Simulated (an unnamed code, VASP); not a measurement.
SiW6 in VASP and in the unnamed code

```
W Si
1.0
     4.46825    0.00000    0.00000
    -2.23413    3.86962    0.00000
     0.00000    0.00000   21.72591
W Si
6 1
Direct
  0.66667 0.33333 0.18411
  0.33333 0.66667 0.22609
  0.00000 0.00000 0.26807
  0.66667 0.33333 0.30709
  0.33333 0.66667 0.34670
  0.00000 0.00000 0.38322
  0.33333 0.66667 0.52591
```

Alike in both runs: task single point; functional PBE; dispersion D3(BJ); k mesh 6 × 6 × 1; occupations gaussian, width 0.1 eV; no spin polarisation.

```csv
,VASP,unnamed code
version,VASP 6.6.1,unnamed code
potentials or method,"VASP PAW PBE potentials, release 64 (W_sv, Si)","scalar-relativistic, plane waves, PAW"
plane-wave cutoff (eV),520,420
valence electrons in the cell,88,88
```

|  | VASP | unnamed code | unnamed code less VASP |
| --- | --- | --- | --- |
| gap on the k mesh at the Fermi level (eV) | none | none | - |
| rms of the force components (eV/Å) | 1.745 | 1.734 | -0.0111 |

Atom by atom the forces differ by 0.021 eV/Å (rms over components). A gap of «none» marks a metal or a gap that the smearing closes. The unnamed code's warnings: dispersion switch in reach, vacuum below fermi.

Spin-orbit coupling is off throughout.

Cost of the runs:

- unnamed code: 55 s of wall time on 1 thread of an Arm Neoverse N1, started by `dft run input.yaml --threads 1 --pin off --max-ram 3072MiB --backend cpu --events-out ev --progress --plain --runs-dir out`.

Each run was timed once on a host shared with other jobs, which can slow it. A run may also have computed things that aren't shown. The unnamed code was a development build. These times show the scale of the cost.
